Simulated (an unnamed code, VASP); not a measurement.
## Two plane-wave programs on Ti3Zn

The input INCAR:

```
  PREC = Accurate
  ENCUT = 520
  EDIFF = 1E-6
  ISMEAR = 0
  SIGMA = 0.15
  LREAL = False
  LASPH = True
  NELM = 60
  ALGO = Fast
  ISIF = 2
  LWAVE = False
  LCHARG = True
  GGA = CA
  LELF = True
  LVHAR = True
  NBANDS = 32
```

File KPOINTS:

```
Automatic mesh
0
Gamma
  12 12 12
```

File POSCAR:

```
Ti3Zn
1.0
    4.0141378799     -0.1057436253     -0.1057436253
   -0.1057436253      4.0141378799     -0.1057436253
   -0.1057436253     -0.1057436253      4.0141378799
Ti Zn
3 1
Direct
    0.0000000000      0.5000000000      0.5000000000
    0.5000000000      0.0000000000      0.5000000000
    0.5000000000      0.5000000000      0.0000000000
    0.0000000000      0.0000000000      0.0000000000
```

Input for the unnamed code:

```yaml
crystal:
  lattice:
    - [4.0141378799, -0.1057436253, -0.1057436253]
    - [-0.1057436253, 4.0141378799, -0.1057436253]
    - [-0.1057436253, -0.1057436253, 4.0141378799]
  atoms:
    - { symbol: Ti, position: [0.0, 0.5, 0.5] }
    - { symbol: Ti, position: [0.5, 0.0, 0.5] }
    - { symbol: Ti, position: [0.5, 0.5, 0.0] }
    - { symbol: Zn, position: [0.0, 0.0, 0.0] }
basis:
  ecutwfc: 520.0
kpoints:
  mp_grid: { grid: [12, 12, 12] }
hamiltonian:
  xc: lda
scf:
  occupations: { method: gaussian, width: 0.15 }
output:
  forces: true
  stress: true
  eigenvalues: true
```

Alike in both runs: task single point; functional LDA; k mesh 12 × 12 × 12; occupations gaussian, width 0.15 eV; no spin polarisation.

```csv
,VASP,unnamed code
version,VASP 6.6.1,unnamed code
potentials or method,"VASP PAW LDA potentials, release 64 (Ti_sv, Zn)","scalar-relativistic, plane waves, PAW"
plane-wave cutoff (eV),520,520
valence electrons in the cell,48,48
```

|  | VASP | unnamed code | unnamed code less VASP |
| --- | --- | --- | --- |
| gap on the k mesh at the Fermi level (eV) | none | none | - |
| pressure (GPa) | -7.9 | -8.1 | -0.18 |
| traceless stress, the component that is largest in VASP (GPa) | 2.64 | 2.63 | -0.004 |

LDA's correlation is that of Perdew and Zunger in VASP and of Perdew and Wang (1992) in the unnamed code. A gap of «none» marks a metal or a gap that the smearing closes.

Time and hardware:

- unnamed code: 9.6 s of wall time on 2 threads of an Intel Xeon Platinum 8488C (Sapphire Rapids), started by `dft run input.yaml --threads 2 --pin off --max-ram 4096MiB --backend cpu --events-out ev --progress --plain --runs-dir out`.

Each time is that of a single run on a shared host, so it is rough. A run may also have computed things that aren't shown. The unnamed code was a development build. These times show the scale of the cost.
